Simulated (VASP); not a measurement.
The system is WS2, a slab with vacuum.

```
CELL_PARAMETERS angstrom
3.18031 0.00000 0.00000
-1.59016 2.75423 0.00000
0.00000 0.00000 30.83257
ATOMIC_POSITIONS crystal
W 0.33333 0.66667 0.29190
S 0.66667 0.33333 0.34248
S 0.66667 0.33333 0.24132
```

Base run:

```yaml
Program: VASP 6.6.1
Functional: r2SCAN
Potentials_or_basis: VASP PAW PBE potentials, release 64 (W_sv, S)
Cutoff: 520 eV
k_mesh: 12 × 12 × 1
Occupations: gaussian, width 0.01 eV
Spin: no spin polarisation
```

Its results: band gap on the k mesh 1.92 eV (least direct gap 1.93 eV); largest force 0.017 eV/Å.

The run is repeated on the same cell with these changes: functional from r2SCAN to PBE; occupations from gaussian, width 0.01 eV to fermi-dirac, width 0.02 eV. What comes out?

Band gap on the k mesh 1.81 eV; largest force 0.284 eV/Å.

Caveats: spin-orbit coupling is left out, which moves the levels of the heavy elements; the PAW data sets were made with another functional, which shifts forces and pressure a little (at least some runs).

A k mesh can miss the band edges.

Wall-clock times with 3 atoms in the input: PBE single point, 5.1 min; r2SCAN single point, 16 min. They ran on one MPI rank of AMD EPYC 7R13. Launch command: `mpirun -np 1 vasp_std > vasp.out`. Each time covers all that its run computed. The hosts were shared, so the times are rough.
